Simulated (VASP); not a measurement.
# S: single point with PBE

Crystal: S.

```
CELL_PARAMETERS angstrom
2.68041 0.00000 0.00000
-1.34020 2.32130 0.00000
0.00000 0.00000 2.20395
ATOMIC_POSITIONS crystal
S 0.00000 0.00000 0.00000
```

This isn't the form of S at room conditions, which is orthorhombic, of S8 rings.

| Quantity | Value |
| --- | --- |
| Program | VASP 6.6.1 |
| Task | single point |
| Functional | PBE |
| Potentials or basis | VASP PAW PBE potentials, release 64 (S) |
| Cutoff | 500 eV |
| k mesh | 16 × 16 × 14 |
| Occupations | fermi-dirac, width 0.08 eV |
| Spin | no spin polarisation |

```json
{
  "Pressure": "26.8 GPa",
  "Band gap on the k mesh": "zero (bands 3 and 4 overlap by 8.21 eV)"
}
```

Stress tensor (GPa, compression positive):
```
26.96  0.00  0.00
 0.00 26.96  0.00
 0.00  0.00 26.51
```

Levels at points of the mesh, in eV from the Fermi level:
```
           k point  band 1  band 2  band 3  band 4  band 5  band 6  band 7
(0.00, 0.00, 0.00)  -18.99    1.44    1.44    6.11    6.91   10.86   10.86
(0.50, 0.00, 0.00)  -15.26   -9.29   -1.31    4.92    7.99   14.57   18.75
(0.00, 0.00, 0.50)  -13.31  -10.27    4.74    4.74   13.37   13.37   14.67
(0.50, 0.00, 0.50)   -9.17   -7.57   -4.88    1.98    2.31   10.42   10.53
```

Run time: 14 s on 1 thread of Intel Xeon 8481C, with other jobs on the host, peak memory 0.13 GiB.

Caveat: the cell stands under pressure.
